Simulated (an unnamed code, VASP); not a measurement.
**ZrC in VASP and in the unnamed code**

```
Zr C
1.0
     0.00000    2.20604    2.20604
     2.20604    0.00000    2.20604
     2.20604    2.20604    0.00000
Zr C
1 1
Direct
  0.00000 0.00000 0.00000
  0.50000 0.50000 0.50000
```

Change from the starting cell: volume scaled by 0.844, to set the pressure.

Alike in both runs: task single point; functional PBEsol; k mesh 16 × 16 × 16; occupations fermi-dirac, width 0.05 eV; no spin polarisation.

|  | VASP | unnamed code |
| --- | --- | --- |
| version | VASP 6.6.1 | unnamed code |
| potentials or method | VASP PAW PBE potentials, release 64 (Zr_sv, C) | PAW with the unnamed code's default frozen-core files, scalar-relativistic |
| plane-wave cutoff (eV) | 600 | 420 |
| valence electrons in the cell | 16 | 16 |

```tsv
	VASP	unnamed code	unnamed code less VASP
pressure (GPa)	56.7	56.2	-0.45
```

VASP's potentials were made for PBE, not for PBEsol. Both programs put the cell under a high pressure, so it lies far from rest at this level. The functional is the same, so the differences come from potentials, cutoffs and numerics.

Cost of the runs:

|  | VASP | unnamed code |
| --- | --- | --- |
| wall time | not given | 2.3 s |
| run on | 1 core | 1 thread |
| processor | Intel Xeon 8259CL | Arm Neoverse V2 |
| launch command | `mpirun -np 1 vasp_std > vasp.out` | `dft run input.yaml --threads 1 --pin off --max-ram 3584MiB --backend cpu --events-out ev --progress --plain --runs-dir out` |

Each run was timed once on a shared host, so it is rough. A run may also have computed things that aren't shown. The unnamed code was a development build. These times show the scale of the cost.
